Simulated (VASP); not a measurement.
# NaWF3 (P6/mmm) in VASP: further runs

Runs on NaWF3. Level: PBE. Tasks: single point, relaxation of cell and atoms.

Program: VASP 6.6.1. These are calculated values, not measurements. Logs are shortened: lines on timing, memory, paths and dates and some standing lists are left out, and cuts for length are marked.

## Step 1: The cell of the first run

It takes space group P6/mmm (No. 191, hexagonal). Conventional cell: a = 4.100 Å, b = 4.100 Å, c = 5.379 Å, α = 90.00°, β = 90.00°, γ = 120.00°. Na (site symmetry 6/mmm) has 6 F at 2.05 Å and 2 W at 2.69 Å within 2.7 Å. Within 3.5 Å of W (site symmetry 6/mmm) lie 2 Na at 2.69 Å and 12 F at 3.38 Å. F (site symmetry mmm) has 2 Na at 2.05 Å and 4 F at 2.05 Å within 2.7 Å.

The cell was generated, and may not be a known phase.

## Step 2: Single point, PBE, collinear spin

INCAR reads:

```
  PREC = Accurate
  ENCUT = 520
  EDIFF = 1E-7
  ISMEAR = 0
  SIGMA = 0.1
  LREAL = False
  LASPH = True
  NELM = 150
  ALGO = Normal
  ISIF = 2
  LWAVE = False
  LCHARG = False
  ISPIN = 2
  MAGMOM = 0.02 3.43 0.55 0.55 0.55
  LORBIT = 11
  LMAXMIX = 4
  GGA = PE
  NBANDS = 33
```

KPOINTS reads:

```
Automatic mesh
0
Gamma
  6 6 4
```

POSCAR reads:

```
NaWF3
1.0
    4.0998500400      0.0000000000      0.0000000000
   -2.0499250200      3.5505742900      0.0000000000
    0.0000000000      0.0000000000      5.3786779300
Na W F
1 1 3
Direct
    0.0000000000      0.0000000000      0.5000000000
    0.0000000000      0.0000000000      0.0000000000
    0.5000000000      0.0000000000      0.5000000000
    0.0000000000      0.5000000000      0.5000000000
    0.5000000000      0.5000000000      0.5000000000
```

Potentials or basis: VASP PAW PBE potentials, release 64 (Na_pv, W_sv, F).

The run is started by

```console
$ cat potpaw_PBE.64/Na_pv/POTCAR potpaw_PBE.64/W_sv/POTCAR potpaw_PBE.64/F/POTCAR > POTCAR
$ mpirun -np 1 vasp_std > vasp.out
```

OUTCAR:

```text
PREC = Accurate
   ENCUT = 520
   EDIFF = 1E-7
   ISMEAR = 0
   LREAL = False
   LASPH = True
   NELM = 150
   ISIF = 2
   ISPIN = 2
   LORBIT = 11
   GGA = PE

 ion  position               nearest neighbor table
   1  0.000  0.000  0.500-   3 2.05   3 2.05   5 2.05   4 2.05   4 2.05   5 2.05   2 2.69   2 2.69

   2  0.000  0.000  0.000-   1 2.69   1 2.69
   3  0.500  0.000  0.500-   1 2.05   1 2.05
   4  0.000  0.500  0.500-   1 2.05   1 2.05
   5  0.500  0.500  0.500-   1 2.05   1 2.05

  LATTYP: Found a hexagonal cell.
 ALAT       =     4.0998500400
 C/A-ratio  =     1.3119206502

  Lattice vectors:

 A1 = (   4.0998500400,   0.0000000000,   0.0000000000)
 A2 = (  -2.0499250200,   3.5505742900,   0.0000000000)
 A3 = (   0.0000000000,   0.0000000000,   5.3786779300)

Analysis of symmetry for initial positions (statically):
=====================================================================
 Subroutine PRICEL returns:
 Original cell was already a primitive cell.

 Routine SETGRP: Setting up the symmetry group for a
 hexagonal supercell.

 Subroutine GETGRP returns: Found 24 space group operations
 (whereof 24 operations were pure point group operations)
 out of a pool of 24 trial point group operations.

The static configuration has the point symmetry D_6h.

Analysis of symmetry for dynamics (positions and initial velocities):
=====================================================================
 Subroutine PRICEL returns:
 Original cell was already a primitive cell.

 Routine SETGRP: Setting up the symmetry group for a
 hexagonal supercell.

 Subroutine GETGRP returns: Found 24 space group operations
 (whereof 24 operations were pure point group operations)
 out of a pool of 24 trial point group operations.

The dynamic configuration has the point symmetry D_6h.

Analysis of structural, dynamic, and magnetic symmetry:
=====================================================================
 Subroutine PRICEL returns:
 Original cell was already a primitive cell.

 Routine SETGRP: Setting up the symmetry group for a
 hexagonal supercell.

 Subroutine GETGRP returns: Found 24 space group operations
 (whereof 24 operations were pure point group operations)
 out of a pool of 24 trial point group operations.

The overall configuration has the point symmetry D_6h.

 Subroutine INISYM returns: Found 24 space group operations
 (whereof 24 operations are pure point group operations),
 and found     1 'primitive' translations

----------------------------------------------------------------------------------------

                                     Primitive cell

  volume of cell :      78.2965

  direct lattice vectors                    reciprocal lattice vectors
     4.099850040  0.000000000  0.000000000     0.243911360  0.140822289  0.000000000
    -2.049925020  3.550574290  0.000000000     0.000000000  0.281644579  0.000000000
     0.000000000  0.000000000  5.378677930     0.000000000  0.000000000  0.185919293

  length of vectors
     4.099850040  4.099850043  5.378677930     0.281644579  0.281644579  0.185919293

  position of ions in fractional coordinates (direct lattice)
     0.000000000  0.000000000  0.500000000
     0.000000000  0.000000000  0.000000000
     0.500000000  0.000000000  0.500000000
     0.000000000  0.500000000  0.500000000
     0.500000000  0.500000000  0.500000000

  ion indices of the primitive-cell ions
   primitive index   ion index
                 1           1
                 2           2
                 3           3
                 4           4
                 5           5

----------------------------------------------------------------------------------------

 KPOINTS: Automatic mesh

Automatic generation of k-mesh.
 Grid dimensions read from file:
 generate k-points for:    6    6    4

 Generating k-lattice:

  Cartesian coordinates                     Fractional coordinates (reciprocal lattice)
     0.040651893  0.023470382  0.000000000     0.166666667  0.000000000  0.000000000
[... 59 lines left out ...]
[... 25 lines left out ...]
     32      15.1218      0.00000
     33      15.9856      0.00000
[... 646 lines left out ...]
     32      16.2722      0.00000
     33      16.4530      0.00000

 k-point    21 :       0.3333    0.3333    0.5000
  band No.  band energies     occupation
      1     -72.8065      1.00000
      2     -37.3631      1.00000
      3     -37.3631      1.00000
      4     -37.1608      1.00000
      5     -21.3484      1.00000
      6     -21.3484      1.00000
[... 25 lines left out ...]
     32      16.2112      0.00000
     33      16.2112      0.00000
 Fermi energy:         1.3764796277

 spin component 2

 k-point     1 :       0.0000    0.0000    0.0000
  band No.  band energies     occupation
      1     -71.1809      1.00000
      2     -35.2140      1.00000
      3     -35.2140      1.00000
      4     -34.8318      1.00000
      5     -21.9613      1.00000
      6     -19.6706      1.00000
[... 25 lines left out ...]
     32      16.8572      0.00000
     33      17.2160      0.00000

 k-point     2 :       0.1667    0.0000    0.0000
  band No.  band energies     occupation
      1     -71.1809      1.00000
      2     -35.2169      1.00000
      3     -35.2148      1.00000
      4     -34.8315      1.00000
      5     -21.9202      1.00000
      6     -19.8225      1.00000
[... 25 lines left out ...]
     32      16.0842      0.00000
     33      17.2254      0.00000
[... 646 lines left out ...]
     32      17.4646      0.00000
     33      17.9488      0.00000

 k-point    21 :       0.3333    0.3333    0.5000
  band No.  band energies     occupation
      1     -71.1807      1.00000
      2     -35.2224      1.00000
      3     -35.2224      1.00000
      4     -34.8278      1.00000
      5     -21.3312      1.00000
      6     -21.3312      1.00000
[... 25 lines left out ...]
     32      17.6462      0.00000
     33      17.8783      0.00000

------------------------ aborting loop because EDIFF is reached ----------------------------------------

  FORCE on cell =-STRESS in cart. coord.  units (eV):
  Direction    XX          YY          ZZ          XY          YZ          ZX
  --------------------------------------------------------------------------------------
  -------------------------------------------------------------------------------------
  Total        9.9601645      9.9601645      4.6678078      0.0000000     -0.0000000      0.0000000
  in kB      203.8144522    203.8144526     95.5171667      0.0000000     -0.0000000      0.0000000
  external PRESSURE =     167.7153572 kB  Pullay stress =       0.0000000 kB

 VOLUME and BASIS-vectors are now :
 -----------------------------------------------------------------------------
  energy-cutoff  :      520.00
  volume of cell :       78.30
      direct lattice vectors                 reciprocal lattice vectors
     4.099850040  0.000000000  0.000000000     0.243911360  0.140822289  0.000000000
    -2.049925020  3.550574290  0.000000000     0.000000000  0.281644579  0.000000000
     0.000000000  0.000000000  5.378677930     0.000000000  0.000000000  0.185919293

 POSITION                                       TOTAL-FORCE (eV/Angst)
 -----------------------------------------------------------------------------------
      0.00000      0.00000      2.68934         0.000000      0.000000      0.000000
      0.00000      0.00000      0.00000        -0.000000      0.000000      0.000000
      2.04993      0.00000      2.68934        -0.000000      0.000000      0.000000
     -1.02496      1.77529      2.68934        -0.000000      0.000000      0.000000
      1.02496      1.77529      2.68934        -0.000000      0.000000      0.000000
 -----------------------------------------------------------------------------------
    total drift:                               -0.000000      0.000000      0.000000

  FREE ENERGIE OF THE ION-ELECTRON SYSTEM (eV)
  ---------------------------------------------------
  free  energy   TOTEN  =       -15.2765273037 eV

  energy  without entropy=      -15.2400284097  energy(sigma->0) =      -15.25827786

 total charge

# of ion       s       p       d       tot
------------------------------------------
    1        0.101   6.061   0.000   6.162
    2        2.317   5.960   3.389  11.666
    3        1.767   4.225   0.000   5.992
    4        1.767   4.225   0.000   5.992
    5        1.767   4.225   0.000   5.992
--------------------------------------------------
tot          7.719  24.695   3.389  35.803

 magnetization (x)

# of ion       s       p       d       tot
------------------------------------------
    1        0.012   0.018   0.000   0.029
    2        0.210   0.022   3.325   3.557
    3        0.001   0.013   0.000   0.015
    4        0.001   0.013   0.000   0.015
    5        0.001   0.013   0.000   0.015
--------------------------------------------------
tot          0.225   0.080   3.325   3.630
```

It took 2 min on 1 thread of AMD EPYC 9R45 (Zen 5), shared host; peak memory 0.23 GiB.

What came out:

- Free energy: -15.2765 eV
- Pressure: 16.8 GPa
- Net moment: 4.97 μB per cell
- Site moments: Na +0.03; W +3.56; F +0.01 μB
- Valence electrons inside the program's atomic spheres: Na 6.16; W 11.67; F 5.99

Stress tensor (GPa, compression positive):
```
20.38  0.00  0.00
 0.00 20.38  0.00
 0.00  0.00  9.55
```

Levels at points of the mesh, in eV from the Fermi level:
Spin up:
```
           k point  band 21  band 22  band 23  band 24  band 25  band 26  band 27  band 28
(0.00, 0.00, 0.00)    -0.59    -0.19    -0.19     0.45     0.45     5.37     9.72     9.72
(0.50, 0.00, 0.00)    -0.22    -0.09     0.21     0.25     0.76     1.43     6.24     6.81
(0.00, 0.00, 0.50)    -0.10    -0.05    -0.05     0.47     0.47     3.30     9.09     9.09
(0.50, 0.00, 0.50)    -0.27    -0.15     0.22     0.23     0.76     2.09     5.58     6.94
```
Spin down:
```
           k point  band 15  band 16  band 17  band 18  band 19  band 20  band 21  band 22
(0.00, 0.00, 0.00)    -2.08    -2.08    -1.32    -0.57     0.42     0.42     1.93     1.93
(0.50, 0.00, 0.00)    -2.85    -2.64    -2.60    -2.19     0.20     0.64     2.42     2.56
(0.00, 0.00, 0.50)    -2.12    -2.12    -0.57    -0.39     0.42     0.42     2.03     2.03
(0.50, 0.00, 0.50)    -2.87    -2.63    -2.60    -2.17     0.20     0.96     2.10     2.68
```

Caveat: the stress differs along the axes, from 10 to 20 GPa; spin-orbit coupling is left out, which moves the levels of the heavy elements.

## Step 3: Single point, PBE, collinear spin

This run uses another cell than the first one, of 22.76 Å³/atom.

INCAR reads:

```
PREC = Accurate ; ENCUT = 520
EDIFF = 1E-6 ; ISMEAR = 0
SIGMA = 0.1 ; LREAL = F
LASPH = T ; NELM = 150
ALGO = Normal ; ISIF = 2
LWAVE = F ; LCHARG = F
ISPIN = 2 ; MAGMOM = 0.01 4.1 0.56 0.56 0.56
LORBIT = 11 ; LMAXMIX = 4
GGA = PE ; NBANDS = 33
```

KPOINTS is that of step 2.

Changes to POSCAR since step 2:

```diff
@@ -2,5 +2,5 @@
 1.0
-    4.0998500400      0.0000000000      0.0000000000
-   -2.0499250200      3.5505742900      0.0000000000
-    0.0000000000      0.0000000000      5.3786779300
+    4.6772511634      0.0000000000      0.0000000000
+   -2.3386255817      4.0506183274      0.0000000000
+    0.0000000000      0.0000000000      6.0063369877
 Na W F
```

Potentials or basis: VASP PAW PBE potentials, release 64 (Na_pv, W_sv, F).

The run is started by

```console
$ cat potpaw_PBE.64/Na_pv/POTCAR potpaw_PBE.64/W_sv/POTCAR potpaw_PBE.64/F/POTCAR > POTCAR
$ mpirun -np 1 vasp_std > vasp.out
```

Run time: 6.6 min. Hardware: 1 thread of AMD EPYC 9R45 (Zen 5), shared host; peak memory 0.33 GiB.

It converged, with:

```yaml
Free_energy: -15.3578 eV
Pressure: -0.9 GPa
Net_moment: 2.56 μB per cell
Site_moments: Na +0.01; W +0.92; F +0.46 μB
Valence_electrons_inside_the_program's_atomic_spheres: Na 6.04; W 11.52; F 5.93
```

Stress tensor (GPa, compression positive):
```
-1.76  0.00  0.00
 0.00 -1.76  0.00
 0.00  0.00  0.80
```

Levels at points of the mesh, in eV from the Fermi level:
Spin up:
```tsv
k point	band 19	band 20	band 21	band 22	band 23	band 24	band 25	band 26
(0.00, 0.00, 0.00)	-0.59	-0.59	-0.37	-0.37	-0.30	0.45	0.45	4.54
(0.50, 0.00, 0.00)	-0.90	-0.62	-0.34	-0.32	0.06	0.85	1.04	2.86
(0.00, 0.00, 0.50)	-0.61	-0.61	-0.29	-0.29	-0.23	0.50	0.50	3.13
(0.50, 0.00, 0.50)	-0.71	-0.62	-0.58	-0.35	0.13	0.85	1.04	3.26
```
Spin down:
| k point | band 17 | band 18 | band 19 | band 20 | band 21 | band 22 | band 23 | band 24 |
| --- | --- | --- | --- | --- | --- | --- | --- | --- |
| (0.00, 0.00, 0.00) | -0.98 | -0.24 | -0.24 | -0.06 | 1.05 | 1.05 | 1.14 | 1.51 |
| (0.50, 0.00, 0.00) | -1.04 | -0.79 | -0.78 | 0.19 | 0.28 | 0.89 | 1.40 | 1.46 |
| (0.00, 0.00, 0.50) | -1.05 | -0.15 | -0.15 | -0.06 | 1.04 | 1.04 | 1.57 | 1.57 |
| (0.50, 0.00, 0.50) | -1.02 | -0.79 | -0.55 | 0.18 | 0.27 | 0.89 | 1.21 | 1.50 |

Caveat: spin-orbit coupling is left out, which moves the levels of the heavy elements.

## Step 4: Relaxation of cell and atoms, PBE, collinear spin

INCAR reads:

```
  PREC = Accurate
  ENCUT = 600
  EDIFF = 1E-6
  ISMEAR = 0
  SIGMA = 0.1
  LREAL = F
  LASPH = T
  NELM = 150
  ALGO = Normal
  ISIF = 3
  LWAVE = F
  LCHARG = F
  ISPIN = 2
  MAGMOM = 0.01 4.1 0.56 0.56 0.56
  LORBIT = 11
  LMAXMIX = 4
  GGA = PE
  IBRION = 2
  NSW = 90
  EDIFFG = -0.04
```

KPOINTS is that of step 3.

Changes to POSCAR since step 3:

```diff
@@ -2,5 +2,5 @@
 1.0
-    4.6772511634      0.0000000000      0.0000000000
-   -2.3386255817      4.0506183274      0.0000000000
-    0.0000000000      0.0000000000      6.0063369877
+    4.0998500400      0.0000000000      0.0000000000
+   -2.0499250200      3.5505742900      0.0000000000
+    0.0000000000      0.0000000000      5.3786779300
 Na W F
```

The run is started by

```console
$ cat potpaw_PBE.64/Na_pv/POTCAR potpaw_PBE.64/W_sv/POTCAR potpaw_PBE.64/F/POTCAR > POTCAR
$ mpirun -np 1 vasp_std > vasp.out
```

Run time: 12 min. Hardware: 1 thread of AMD EPYC 9R45 (Zen 5), shared host; peak memory 0.32 GiB.

Results (log left out):

| Item | Value |
| --- | --- |
| Free energy | -16.8188 eV |
| Relaxed volume | 22.11 Å³/atom |
| Relaxed cell | a = 4.633 Å, b = 4.633 Å, c = 5.945 Å, α = 90.00°, β = 90.00°, γ = 120.00° |
| Space group after relaxing (to 0.1 Å) | P6/mmm (No. 191) |
| Energy gained by relaxing | 307.4 meV/atom |
| Ionic steps | 10 |
| Pressure after relaxing | 0.0 GPa |
| Net moment | 6.76 μB per cell |
| Site moments | Na +0.01; W +3.70; F +0.47 μB |
| Valence electrons inside the program's atomic spheres | Na 6.05; W 11.67; F 5.95 |

The path:
```
step  energy change (eV)  largest force (eV/Å)  pressure (GPa)  volume (Å³)
   1              0.0000                0.0000           16.67        78.30
   2             -1.4223                0.0000            3.26        98.18
   3             -1.4864                0.0000            1.82       102.29
   4             -1.5020                0.0000           -0.59       110.84
   5             -1.5129                0.0000            0.29       107.39
   6             -1.5125                0.0000            0.48       106.75
   7             -1.5260                0.0000            0.40       107.65
   8             -1.5357                0.0000            0.33       109.15
   9             -1.5359                0.0000            0.32       109.39
  10             -1.5372                0.0000            0.02       110.53
```

Final structure:
```yaml
crystal:
  lattice:
    - [4.63335, 0.00000, 0.00000]
    - [-2.31668, 4.01260, 0.00000]
    - [0.00000, 0.00000, 5.94508]
  atoms:
    - { symbol: Na, position: [0.00000, 0.00000, 0.50000] }
    - { symbol: W, position: [0.00000, 0.00000, 0.00000] }
    - { symbol: F, position: [0.50000, 0.00000, 0.50000] }
    - { symbol: F, position: [0.00000, 0.50000, 0.50000] }
    - { symbol: F, position: [0.50000, 0.50000, 0.50000] }
```

Levels at points of the mesh, in eV from the Fermi level:
Spin up:
| k point | band 22 | band 23 | band 24 | band 25 | band 26 | band 27 | band 28 |
| --- | --- | --- | --- | --- | --- | --- | --- |
| (0.00, 0.00, 0.00) | -0.41 | -0.41 | -0.11 | -0.11 | 4.74 | 7.49 | 7.49 |
| (0.50, 0.00, 0.00) | -0.11 | -0.06 | 0.03 | 0.11 | 2.24 | 5.25 | 5.83 |
| (0.00, 0.00, 0.50) | -0.33 | -0.23 | -0.02 | -0.02 | 3.30 | 7.28 | 7.28 |
| (0.50, 0.00, 0.50) | -0.34 | -0.09 | 0.03 | 0.10 | 2.63 | 4.76 | 5.91 |
Spin down:
| k point | band 14 | band 15 | band 16 | band 17 | band 18 | band 19 | band 20 | band 21 | band 22 | band 23 |
| --- | --- | --- | --- | --- | --- | --- | --- | --- | --- | --- |
| (0.00, 0.00, 0.00) | -2.45 | -0.97 | -0.97 | -0.05 | -0.02 | 1.11 | 1.11 | 2.38 | 2.52 | 2.52 |
| (0.50, 0.00, 0.00) | -1.54 | -1.51 | -1.12 | -1.02 | -0.80 | 0.95 | 1.49 | 2.49 | 2.80 | 2.96 |
| (0.00, 0.00, 0.50) | -2.57 | -0.99 | -0.99 | -0.02 | 0.67 | 1.11 | 1.11 | 2.56 | 2.56 | 2.74 |
| (0.50, 0.00, 0.50) | -1.62 | -1.55 | -1.12 | -1.02 | -0.80 | 0.95 | 1.71 | 2.55 | 2.57 | 2.96 |

Caveat: the volume moved by over 15 % at a fixed basis, so the end points are rough; spin-orbit coupling is left out, which moves the levels of the heavy elements.

## Step 5: Single point, PBE

INCAR reads:

```
SYSTEM = NaWF3
PREC = Accurate
ENCUT = 600
EDIFF = 1E-6
ISMEAR = 0
SIGMA = 0.1
LREAL = .False.
LASPH = .True.
NELM = 120
ALGO = Normal
ISIF = 2
LWAVE = .False.
LCHARG = .False.
GGA = PE
NBANDS = 29
GGA_COMPAT = .False.
```

KPOINTS reads:

```
regular mesh
0
Gamma
  6 6 4
  0 0 0
```

POSCAR is that of step 4.

The run is started by

```console
$ cat potpaw_PBE.64/Na_pv/POTCAR potpaw_PBE.64/W_sv/POTCAR potpaw_PBE.64/F/POTCAR > POTCAR
$ mpirun -np 1 vasp_std > vasp.out
```

It took 3.7 min on 1 thread of Intel Xeon (Emerald Rapids), shared host; peak memory 0.26 GiB.

It converged, with:

* Free energy: -13.5527 eV
* Pressure: 12.2 GPa
* Band gap on the k mesh: zero (bands 21 and 22 overlap by 0.39 eV)

Stress tensor (GPa, compression positive):
```
14.28  0.00  0.00
 0.00 14.28  0.00
 0.00  0.00  8.08
```

Levels at points of the mesh, in eV from the Fermi level:
```csv
k point,band 19,band 20,band 21,band 22,band 23,band 24
"(0.00, 0.00, 0.00)",-0.51,-0.16,-0.16,0.23,0.23,0.40
"(0.50, 0.00, 0.00)",-1.11,-0.18,0.17,0.17,0.30,0.74
"(0.00, 0.00, 0.50)",-0.03,-0.03,0.23,0.30,0.30,0.48
"(0.50, 0.00, 0.50)",-0.79,-0.29,0.06,0.17,0.26,0.72
```

Caveat: the stress differs along the axes, from 8 to 14 GPa; spin-orbit coupling is left out, which moves the levels of the heavy elements.

## Step 6: Summary

| task | spin | cell | cutoff (eV) | gap on the mesh (eV) | pressure (GPa) | moment (μB) |
| --- | --- | --- | --- | --- | --- | --- |
| single point | collinear | a = 4.100, b = 4.100, c = 5.379 Å, angles 90.0, 90.0, 120.0°, 5 atoms | 520 | none | 16.8 | 4.97 |
| single point | collinear | a = 4.677, b = 4.677, c = 6.006 Å, angles 90.0, 90.0, 120.0°, 5 atoms | 520 | none | -0.9 | 2.56 |
| relaxation of cell and atoms | collinear | relaxed from a = 4.100, b = 4.100, c = 5.379 Å, angles 90.0, 90.0, 120.0°, 5 atoms | 600 | none | 0.0 | 6.76 |
| single point | off | a = 4.100, b = 4.100, c = 5.379 Å, angles 90.0, 90.0, 120.0°, 5 atoms | 600 | none | 12.2 | - |

Alike in all rows: level PBE; potentials or basis VASP PAW PBE potentials, release 64 (Na_pv, W_sv, F); k mesh 6 × 6 × 4; smearing gaussian 0.1 eV.

Caveats: spin-orbit coupling is left out, which moves the levels of the heavy elements; the stress differs along the axes, from 10 to 20 GPa (at least some runs); the volume moved by over 15 % at a fixed basis, so the end points are rough (at least some runs); the stress differs along the axes, from 8 to 14 GPa (at least some runs).

Absolute energies hang on the potentials; compare differences alone.
